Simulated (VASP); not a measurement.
# MnO (Imm2) in VASP: single point with PBE

Aim: the single point of MnO with PBE.

Program: VASP 6.6.1. These are calculated values, not measurements. Logs are shortened: lines on timing, memory, paths and dates and some standing lists are left out, and cuts for length are marked.

### 1 The cell of the first run

Symmetry: Imm2, No. 44, orthorhombic system. Conventional cell: a = 3.142 Å, b = 4.444 Å, c = 3.142 Å, α = 90.00°, β = 90.00°, γ = 90.00°. Mn (site symmetry mm2) has 6 O at 1.94 to 2.55 Å within 2.6 Å. O (site symmetry mm2) has 6 Mn at 1.94 to 2.55 Å within 2.6 Å.

### 2 Single point, PBE, collinear spin, ferromagnetic start

File INCAR:

```
  ALGO = Normal
  EDIFF = 1E-7
  ENCUT = 520
  GGA = PE
  ISIF = 2
  ISMEAR = 0
  ISPIN = 2
  LASPH = True
  LCHARG = False
  LMAXMIX = 4
  LORBIT = 11
  LREAL = False
  LWAVE = False
  MAGMOM = 4.46 0.26
  NBANDS = 20
  NELM = 150
  PREC = Accurate
  SIGMA = 0.15
```

File KPOINTS:

```
k-points
0
Gamma
  18 18 18
```

File POSCAR:

```
MnO
1.0
    0.0000000000      2.2220000000      2.2220000000
    2.2220000000      0.0000000000      2.2220000000
    2.2220000000      2.2220000000      0.0000000000
Mn O
1 1
Direct
    0.0000000000      0.0000000000      0.0000000000
    0.3607744299      0.5000000000      0.5000000000
```

Potentials or basis: VASP PAW PBE potentials, release 64 (Mn_pv, O).

Started as:

```console
> cat potpaw_PBE.64/Mn_pv/POTCAR potpaw_PBE.64/O/POTCAR > POTCAR
> mpirun -np 1 vasp_std > vasp.out
```

OUTCAR:

```text
EDIFF = 1E-7
   ENCUT = 520
   GGA = PE
   ISIF = 2
   ISMEAR = 0
   ISPIN = 2
   LASPH = True
   LORBIT = 11
   LREAL = False
   NELM = 150
   PREC = Accurate

 ion  position               nearest neighbor table
   1  0.000  0.000  0.000-   2 1.94   2 1.94   2 2.26   2 2.26   2 2.55   2 2.55
   2  0.361  0.500  0.500-   1 1.94   1 1.94   1 2.26   1 2.26   1 2.55   1 2.55

  LATTYP: Found a face centered cubic cell.
 ALAT       =     4.4440000000

  Lattice vectors:

 A1 = (   0.0000000000,   2.2220000000,   2.2220000000)
 A2 = (   2.2220000000,   0.0000000000,   2.2220000000)
 A3 = (   2.2220000000,   2.2220000000,   0.0000000000)

Analysis of symmetry for initial positions (statically):
=====================================================================
 Subroutine PRICEL returns:
 Original cell was already a primitive cell.

 Routine SETGRP: Setting up the symmetry group for a
 face centered cubic supercell.

 Subroutine GETGRP returns: Found  4 space group operations
 (whereof  4 operations were pure point group operations)
 out of a pool of 48 trial point group operations.

The static configuration has the point symmetry C_2v.

Analysis of symmetry for dynamics (positions and initial velocities):
=====================================================================
 Subroutine PRICEL returns:
 Original cell was already a primitive cell.

 Routine SETGRP: Setting up the symmetry group for a
 face centered cubic supercell.

 Subroutine GETGRP returns: Found  4 space group operations
 (whereof  4 operations were pure point group operations)
 out of a pool of 48 trial point group operations.

The dynamic configuration has the point symmetry C_2v.

Analysis of structural, dynamic, and magnetic symmetry:
=====================================================================
 Subroutine PRICEL returns:
 Original cell was already a primitive cell.

 Routine SETGRP: Setting up the symmetry group for a
 face centered cubic supercell.

 Subroutine GETGRP returns: Found  4 space group operations
 (whereof  4 operations were pure point group operations)
 out of a pool of 48 trial point group operations.

The overall configuration has the point symmetry C_2v.

 Subroutine INISYM returns: Found  4 space group operations
 (whereof  4 operations are pure point group operations),
 and found     1 'primitive' translations

----------------------------------------------------------------------------------------

                                     Primitive cell

  volume of cell :      21.9413

  direct lattice vectors                    reciprocal lattice vectors
     0.000000000  2.222000000  2.222000000    -0.225022502  0.225022502  0.225022502
     2.222000000  0.000000000  2.222000000     0.225022502 -0.225022502  0.225022502
     2.222000000  2.222000000  0.000000000     0.225022502  0.225022502 -0.225022502

  length of vectors
     3.142382536  3.142382536  3.142382536     0.389750407  0.389750407  0.389750407

  position of ions in fractional coordinates (direct lattice)
     0.000000000  0.000000000  0.000000000
     0.360774430  0.500000000  0.500000000

  ion indices of the primitive-cell ions
   primitive index   ion index
                 1           1
                 2           2

----------------------------------------------------------------------------------------

 KPOINTS: k-points

Automatic generation of k-mesh.
 Grid dimensions read from file:
 generate k-points for:   18   18   18

 Generating k-lattice:

  Cartesian coordinates                     Fractional coordinates (reciprocal lattice)
    -0.012501250  0.012501250  0.012501250     0.055555556  0.000000000  0.000000000
     0.012501250 -0.012501250  0.012501250     0.000000000  0.055555556  0.000000000
     0.012501250  0.012501250 -0.012501250     0.000000000  0.000000000  0.055555556

  Length of vectors
     0.021652800  0.021652800  0.021652800

  Shift w.r.t. Gamma in fractional coordinates (k-lattice)
     0.000000000  0.000000000  0.000000000

 Subroutine IBZKPT returns following result:
 ===========================================

 Found    865 irreducible k-points:

 Following reciprocal coordinates:
            Coordinates               Weight
  0.000000  0.000000  0.000000      1.000000
  0.055556  0.000000  0.000000      4.000000
  0.000000  0.055556  0.000000      4.000000
  0.111111  0.000000  0.000000      4.000000
  0.000000  0.111111  0.000000      4.000000
  0.166667  0.000000  0.000000      4.000000
[... 16 lines left out ...]
  0.000000  0.111111  0.055556      4.000000
  0.055556  0.000000  0.111111      8.000000
 [... further k-points ...]
   k-points           NKPTS =    865   k-points in BZ     NKDIM =    865   number of bands    NBANDS=     20
   number of dos      NEDOS =    301   number of ions     NIONS =      2
   total plane-waves  NPLWV =  13824
   dimension x,y,z NGX =    24 NGY =   24 NGZ =   24
   dimension x,y,z NGXF=    48 NGYF=   48 NGZF=   48
   ions per type =               1   1
   NGX,Y,Z   is equivalent  to a cutoff of  12.70, 12.70, 12.70 a.u.
   NGXF,Y,Z  is equivalent  to a cutoff of  25.39, 25.39, 25.39 a.u.
 SYSTEM =  unknown system
   PREC   = accura    normal or accurate (medium, high low for compatibility)
   ISTART =      0    job   : 0-new  1-cont  2-samecut
   ICHARG =      2    charge: 1-file 2-atom 10-const
   ISPIN  =      2    spin polarized calculation?
   LNONCOLLINEAR =      F non collinear calculations
   LSORBIT =      F    spin-orbit coupling
   LASPH  =      T    aspherical Exc in radial PAW
   ENCUT  =  520.0 eV  38.22 Ry    6.18 a.u.   5.84  5.84  5.84*2*pi/ulx,y,z
   NELM   =    150;   NELMIN=  2; NELMDL= -5     # of ELM steps
   EDIFF  = 0.1E-06   stopping-criterion for ELM
   LREAL  =      F    real-space projection
   EDIFFG = 0.1E-05   stopping-criterion for IOM
   NSW    =      0    number of steps for IOM
   IBRION =     -1    ionic relax: 0-MD 1-quasi-New 2-CG
   NFREE  =      0    steps in history (QN), initial steepest desc. (CG)
   ISIF   =      2    stress and relaxation
   ISYM   =      2    0-nonsym 1-usesym 2-fastsym
   POTIM  = 0.5000    time-step for ionic-motion
   TEBEG  =    0.0;   TEEND  =   0.0 temperature during run
   PSTRESS=    0.0 pullay stress
   NELECT =      19.0000    total number of electrons
   NUPDOWN=      -1.0000    fix difference up-down
   EMIN   =  10.00;   EMAX   =-10.00  energy-range for DOS
   EFERMI =   0.00;   METHOD = LEGACY
   ISMEAR =     0;   SIGMA  =   0.15  broadening in eV -4-tet -1-fermi 0-gaus
   EFERMI_NEDOS =   21; number of points for ismear=-14 and -15
   IALGO  =     38    algorithm
   IMIX   =      4    mixing-type and parameters
     AMIX     =   0.40;   BMIX     =  1.00
     AMIX_MAG =   1.60;   BMIX_MAG =  1.00
  volume/ion in A,a.u.               =      10.97        74.03
  Fermi-wavevector in a.u.,A,eV,Ry     =   1.560410  2.948747 33.128533  2.434878
  Thomas-Fermi vector in A             =   2.663626
   LORBIT       =     11    0 simple, 1 ext, 2 COOP (PROOUT), +10 PAW based schemes
   GGA     = PE    functional components
   LHFCALC =     F    Hartree Fock is set to
   AEXX    =    0.0000 exact exchange contribution
   IVDW    =     0    specifies the selected vdW correction
   LEPSILON=     F    determine dielectric tensor
   LRPA    =     F    only Hartree local field effects (RPA)
 spin polarized calculation
 Gauss-broadening in eV      SIGMA  =   0.15
  energy-cutoff  :      520.00
  volume of cell :       21.94
 maximum number of plane-waves:       609
   NGX = 11   NGY = 11   NGZ = 11

 number of electron      18.9999993 magnetization       4.8757147

 Free energy of the ion-electron system (eV)
  ---------------------------------------------------
  ext. energy  EPLUGINS =         0.00000000
  ---------------------------------------------------
  free energy    TOTEN  =       -16.06259522 eV

  energy without entropy =      -16.05587984  energy(sigma->0) =      -16.05923753

 E-fermi :   7.7724     XC(G=0): -11.8008

 val. band max:        7.7721701686   @ k =   0.0000   0.5000   0.2778
 cond. band min:       7.7734801981   @ k =   0.3333  -0.0556  -0.1111
 fundamental gap:      0.0013100295
 Fermi energy:         7.7724236280

 spin component 1

 k-point     1 :       0.0000    0.0000    0.0000
  band No.  band energies     occupation
      1     -42.8289      1.00000
      2     -42.7448      1.00000
      3     -42.7342      1.00000
      4     -12.9169      1.00000
      5       1.9963      1.00000
      6       2.1362      1.00000
[... 12 lines left out ...]
     19      27.6853      0.00000
     20      27.8893      0.00000

 k-point     2 :       0.0556    0.0000    0.0000
  band No.  band energies     occupation
      1     -42.8303      1.00000
      2     -42.7456      1.00000
      3     -42.7344      1.00000
      4     -12.8919      1.00000
      5       1.9556      1.00000
      6       2.0105      1.00000
[... 12 lines left out ...]
     19      27.1138      0.00000
     20      28.0633      0.00000

 k-point     3 :       0.0000    0.0556    0.0000
  band No.  band energies     occupation
      1     -42.8291      1.00000
      2     -42.7457      1.00000
      3     -42.7357      1.00000
      4     -12.8912      1.00000
      5       1.8020      1.00000
      6       2.2143      1.00000
[... 12 lines left out ...]
     19      27.1566      0.00000
     20      28.2110      0.00000

 k-point     4 :       0.1111    0.0000    0.0000
  band No.  band energies     occupation
      1     -42.8344      1.00000
      2     -42.7479      1.00000
      3     -42.7352      1.00000
      4     -12.8200      1.00000
      5       1.6890      1.00000
      6       1.8421      1.00000
[... 429 lines left out ...]
 k-point    23 :       0.0000    0.1111    0.0556
  band No.  band energies     occupation
      1     -42.8306      1.00000
      2     -42.7497      1.00000
      3     -42.7368      1.00000
      4     -12.8286      1.00000
      5       1.5969      1.00000
      6       2.0426      1.00000
[... 12 lines left out ...]
     19      27.8291      0.00000
     20      28.8723      0.00000

 k-point    24 :       0.0556    0.0000    0.1111
  band No.  band energies     occupation
      1     -42.8305      1.00000
      2     -42.7474      1.00000
      3     -42.7397      1.00000
      4     -12.8250      1.00000
      5       1.4841      1.00000
      6       2.2819      1.00000
[... 12 lines left out ...]
     19      27.9623      0.00000
     20      28.6481      0.00000

 [... further k-points ...]

 spin component 2

 k-point     1 :       0.0000    0.0000    0.0000
  band No.  band energies     occupation
      1     -38.1861      1.00000
      2     -38.1008      1.00000
      3     -38.0611      1.00000
      4     -12.3879      1.00000
      5       3.1007      1.00000
      6       3.4284      1.00000
[... 12 lines left out ...]
     19      30.0252      0.00000
     20      30.0764      0.00000

 k-point     2 :       0.0556    0.0000    0.0000
  band No.  band energies     occupation
      1     -38.1878      1.00000
      2     -38.1011      1.00000
      3     -38.0621      1.00000
      4     -12.3636      1.00000
      5       3.0679      1.00000
      6       3.2752      1.00000
[... 12 lines left out ...]
     19      29.1782      0.00000
     20      30.2828      0.00000

 k-point     3 :       0.0000    0.0556    0.0000
  band No.  band energies     occupation
      1     -38.1864      1.00000
      2     -38.1029      1.00000
      3     -38.0621      1.00000
      4     -12.3627      1.00000
      5       2.9544      1.00000
      6       3.4308      1.00000
[... 12 lines left out ...]
     19      29.2555      0.00000
     20      30.0520      0.00000

 k-point     4 :       0.1111    0.0000    0.0000
  band No.  band energies     occupation
      1     -38.1930      1.00000
      2     -38.1020      1.00000
      3     -38.0650      1.00000
      4     -12.2936      1.00000
      5       2.8921      1.00000
      6       2.9757      1.00000
[... 429 lines left out ...]
 k-point    23 :       0.0000    0.1111    0.0556
  band No.  band energies     occupation
      1     -38.1882      1.00000
      2     -38.1049      1.00000
      3     -38.0664      1.00000
      4     -12.3018      1.00000
      5       2.7754      1.00000
      6       3.1913      1.00000
[... 12 lines left out ...]
     19      29.6115      0.00000
     20      30.6582      0.00000

 k-point    24 :       0.0556    0.0000    0.1111
  band No.  band energies     occupation
      1     -38.1881      1.00000
      2     -38.1085      1.00000
      3     -38.0637      1.00000
      4     -12.2980      1.00000
      5       2.6327      1.00000
      6       3.4452      1.00000
[... 12 lines left out ...]
     19      29.9201      0.00000
     20      30.5502      0.00000

 [... further k-points ...]

------------------------ aborting loop because EDIFF is reached ----------------------------------------

  FORCE on cell =-STRESS in cart. coord.  units (eV):
  Direction    XX          YY          ZZ          XY          YZ          ZX
  --------------------------------------------------------------------------------------
  -------------------------------------------------------------------------------------
  Total        0.7547478      2.8888961      2.8888961      0.0000000     -0.8329218      0.0000000
  in kB       55.1125247    210.9503972    210.9503972      0.0000000    -60.8208740      0.0000000
  external PRESSURE =     159.0044397 kB  Pullay stress =       0.0000000 kB

 VOLUME and BASIS-vectors are now :
 -----------------------------------------------------------------------------
  energy-cutoff  :      520.00
  volume of cell :       21.94
      direct lattice vectors                 reciprocal lattice vectors
     0.000000000  2.222000000  2.222000000    -0.225022502  0.225022502  0.225022502
     2.222000000  0.000000000  2.222000000     0.225022502 -0.225022502  0.225022502
     2.222000000  2.222000000  0.000000000     0.225022502  0.225022502 -0.225022502

 POSITION                                       TOTAL-FORCE (eV/Angst)
 -----------------------------------------------------------------------------------
      0.00000      0.00000      0.00000         0.000000     -1.207096     -1.207096
      2.22200      1.91264      1.91264         0.000000      1.207096      1.207096
 -----------------------------------------------------------------------------------
    total drift:                                0.000001     -0.000265     -0.000265

  FREE ENERGIE OF THE ION-ELECTRON SYSTEM (eV)
  ---------------------------------------------------
  free  energy   TOTEN  =       -16.0625952188 eV

  energy  without entropy=      -16.0558798396  energy(sigma->0) =      -16.05923753

 total charge

# of ion       s       p       d       tot
------------------------------------------
    1        0.236   6.226   5.013  11.475
    2        1.564   3.458   0.000   5.022
--------------------------------------------------
tot          1.800   9.684   5.013  16.497

 magnetization (x)

# of ion       s       p       d       tot
------------------------------------------
    1        0.039   0.047   4.252   4.338
    2        0.029   0.209   0.000   0.238
--------------------------------------------------
tot          0.068   0.256   4.252   4.576
```

Wall time 11 min (1 thread of AMD EPYC 7R13 (Zen 3), shared host); peak memory 0.58 GiB.

What came out:

| Quantity | Value |
| --- | --- |
| Free energy | -16.0626 eV |
| Pressure | 15.9 GPa |
| Largest force | 1.707 eV/Å |
| Net moment | 4.88 μB per cell |
| Site moments | Mn +4.34; O +0.24 μB |
| Valence electrons inside the program's atomic spheres | Mn 11.47; O 5.02 |

Forces in eV/Å, atoms in the order of the input:
```
Mn   0.000 -1.207 -1.207
O    0.000  1.207  1.207
```

Caveat: the cell differs from its parent crystal (all O atoms moved +0.438 Å, as atom 2 towards its neighbour atom 2 (O) at 3.142 Å); the stress differs along the axes, from 6 to 21 GPa; a cell with one magnetic atom can't hold antiferromagnetic order, which such compounds often take; semilocal functionals often make such compounds metallic where correlation or magnetic order opens a gap, which also shifts bond lengths; forces of over 1 eV/Å act on the atoms, so gaps and moduli don't describe the material at rest.
